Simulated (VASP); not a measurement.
Cs3Sc2: single point with PBE

Crystal: Cs3Sc2.

```
Cs Sc
1.0
     6.97353    0.00000    0.00000
     0.00000    6.97353    0.00000
     0.00000    0.00000    6.06737
Cs Sc
3 2
Direct
  0.50000 0.00000 0.00000
  0.00000 0.50000 0.00000
  0.00000 0.00000 0.00000
  0.50000 0.50000 0.50000
  0.00000 0.00000 0.50000
```

The cell was generated, and may not be a known phase.

```yaml
Program: VASP 6.6.1
Task: single point
Functional: PBE
Potentials_or_basis: VASP PAW PBE potentials, release 64 (Cs_sv, Sc_sv)
Cutoff: 500 eV
k_mesh: 3 × 3 × 3
Occupations: gaussian, width 0.2 eV
Spin: no spin polarisation
```

```
Pressure               : 0.1 GPa
Band gap on the k mesh : zero (an odd number of electrons rules out a gap without spin polarisation)
```

Levels at points of the mesh, in eV from the Fermi level:
| k point | band 21 | band 22 | band 23 | band 24 | band 25 | band 26 | band 27 | band 28 | band 29 | band 30 |
| --- | --- | --- | --- | --- | --- | --- | --- | --- | --- | --- |
| (0.00, 0.00, 0.00) | -2.48 | -0.75 | -0.43 | -0.43 | -0.22 | -0.03 | 0.04 | 0.39 | 0.39 | 0.80 |

Wall time 100 s on 1 thread of Intel Xeon 8481C (shared host), peak memory 0.37 GiB.

Caveat: spin-orbit coupling is left out, which moves the levels of the heavy elements.
